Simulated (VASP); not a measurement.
Write the native input for VASP 6.6.1 that does the following.

```yaml
Task: single point
Functional: r2SCAN
Potentials_or_basis: VASP PAW PBE potentials, release 64 (Mg_sv, O)
Cutoff: 920 eV
k_mesh: 12 × 12 × 12
Occupations: gaussian, width 0.05 eV
Spin: no spin polarisation
Dipole_correction: no
Further_INCAR_settings: ALGO = Normal; EDIFF = 1e-06; NBANDS = 18
```

The system is MgO2.

```
Mg O
1.0
     1.65290    0.95430    3.49398
    -1.65290    0.95430    3.49398
     0.00000   -1.90861    3.49398
Mg O
1 2
Direct
  0.00000 0.00000 0.00000
  0.42879 0.42879 0.42879
  0.57121 0.57121 0.57121
```

This cell differs from its parent crystal: strain +0.030 along x and y, +0.000 along z.

These files were run (other wordings do the same):

POSCAR

```
MgO2
1.0
    1.6529038465      0.9543044807      3.4939788749
   -1.6529038465      0.9543044807      3.4939788749
    0.0000000000     -1.9086089614      3.4939788749
Mg O
1 2
Direct
    0.0000000000      0.0000000000      0.0000000000
    0.4287860000      0.4287860000      0.4287860000
    0.5712140000      0.5712140000      0.5712140000
```

INCAR.step1

```
SYSTEM = MgO2
ALGO = Normal
EDIFF = 1E-5
ENCUT = 920
GGA = PE
GGA_COMPAT = .False.
ISMEAR = 0
LASPH = .True.
LCHARG = .False.
LREAL = .False.
LWAVE = .True.
NBANDS = 18
NELM = 120
PREC = Accurate
SIGMA = 0.05
```

INCAR.step2

```
SYSTEM = MgO2
ALGO = Normal
EDIFF = 1E-6
ENCUT = 920
GGA_COMPAT = .False.
ISIF = 2
ISMEAR = 0
ISTART = 1
LASPH = .True.
LCHARG = .True.
LELF = .True.
LMIXTAU = .True.
LREAL = .False.
LVHAR = .True.
LWAVE = .False.
METAGGA = R2SCAN
NBANDS = 18
NELM = 120
PREC = Accurate
SIGMA = 0.05
```

KPOINTS

```
k-points
0
Gamma
  12 12 12
  0 0 0
```

Potentials or basis: VASP PAW PBE potentials, release 64 (Mg_sv, O).

Launch:

```bash
$ cat potpaw_PBE.64/Mg_sv/POTCAR potpaw_PBE.64/O/POTCAR > POTCAR
$ cp INCAR.step1 INCAR
$ mpirun -np 1 vasp_std > vasp.out
$ cp INCAR.step2 INCAR
$ mpirun -np 1 vasp_std > vasp.out
```

Results of the run:

```yaml
Pressure: -9.6 GPa
Largest_force: 0.304 eV/Å
Band_gap_on_the_k_mesh: 2.99 eV
```

Caveat: the cell differs from its parent crystal (strain +0.030 along x and y, +0.000 along z); the stress differs along the axes, from -12 to -5 GPa; the PAW data sets were made with another functional, which shifts forces and pressure a little.

It took 12 min on 1 thread of AMD EPYC 9R45 96-Core Processor (Zen 5), on a shared host, peak memory 0.39 GiB.
